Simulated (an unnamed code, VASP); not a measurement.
# Two plane-wave programs on AlRu

```
CELL_PARAMETERS angstrom
3.00344 0.00000 0.00000
0.00000 3.00344 0.00000
0.00000 0.00000 3.00344
ATOMIC_POSITIONS crystal
Al 0.00000 0.00000 0.00000
Ru 0.50000 0.50000 0.50000
```

Alike in both runs: functional PBE; k mesh 13 × 13 × 13; occupations methfessel-paxton of order 1, width 0.1 eV; no spin polarisation.

The unnamed code relaxed the structure, and its values are those at the end. VASP's run is a single point on that final structure, the one shown.

```csv
,VASP,unnamed code
version,VASP 6.6.1,unnamed code
potentials or method,"VASP PAW PBE potentials, release 64 (Al, Ru_pv)",plane-wave PAW DFT
plane-wave cutoff (eV),500,420
valence electrons in the cell,17,19
```

|  | VASP | unnamed code | unnamed code less VASP |
| --- | --- | --- | --- |
| pressure (GPa) | 0.0 | 0.0 | -0.01 |

The functional is the same, so the differences come from potentials, cutoffs and numerics. VASP's potentials hold 17 valence electrons a cell and the unnamed code's 19, so a difference there can come from the potentials and not from the codes.

Run times:

|  | unnamed code | VASP |
| --- | --- | --- |
| wall time | 4.1 s | not given |
| run on | 2 threads | 1 core |
| processor | AMD EPYC 7R13 (Zen 3) | Intel Xeon 8259CL |
| launch command | `dft run input.yaml --threads 2 --pin off --max-ram 20725MiB --backend cpu --events-out ev --progress --plain --runs-dir out` | `mpirun -np 1 vasp_std > vasp.out` |

Each run was timed once on a shared host, so it is rough. The unnamed code's time covers its whole relaxation, of 4 steps. The unnamed code was a development build.
